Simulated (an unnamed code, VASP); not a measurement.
**Two plane-wave programs on Hf4Br**

```xyz
5
Lattice="4.1499 -4.2549 0.0000 4.1499 4.2549 0.0000 0.0000 0.0000 3.3066" Properties=species:S:1:pos:R:3 pbc="T T T"
Hf    4.1499   -1.9786    1.6533
Hf    4.1499    1.9786    1.6533
Hf    2.5938    0.0000    0.0000
Hf    5.7059    0.0000    0.0000
Br    0.0000    0.0000    0.0000
```

Change from the starting cell: species swapped into the OsCl4 type (Cmmm, No. 65).

Alike in both runs: functional PBE; k mesh 4 × 4 × 6; occupations gaussian, width 0.1 eV; no spin polarisation.

The unnamed code relaxed the structure, and its values are those at the end. VASP's run is a single point on that final structure, the one shown.

|  | VASP | unnamed code |
| --- | --- | --- |
| version | VASP 6.6.1 | unnamed code |
| potentials or method | VASP PAW PBE potentials, release 64 (Hf_pv, Br) | scalar-relativistic, plane waves, PAW |
| plane-wave cutoff (eV) | 520 | 420 |
| valence electrons in the cell | 47 | 111 |

|  | VASP | unnamed code | unnamed code less VASP |
| --- | --- | --- | --- |
| gap on the k mesh at the Fermi level (eV) | none | none | - |
| pressure (GPa) | -0.4 | 0.0 | +0.45 |
| rms of the force components (eV/Å) | 0.015 | 0.004 | -0.0106 |

A gap of «none» marks a metal or a gap that the smearing closes. VASP's potentials hold 47 valence electrons a cell and the unnamed code's 111, so a difference there can come from the potentials and not from the codes.

Spin-orbit coupling is off throughout.

How long it took:

- unnamed code: 201 s of wall time on 1 thread of an Intel Xeon at 2.5 GHz (Skylake/Cascade Lake), started by `dft run input.yaml --threads 1 --pin off --max-ram 2560MiB --backend cpu --events-out ev --progress --plain --runs-dir out`.

Each time is that of a single run on a shared host, so it is rough. The unnamed code's time covers its whole relaxation, of 8 steps. The unnamed code was a development build. These times show the scale of the cost.
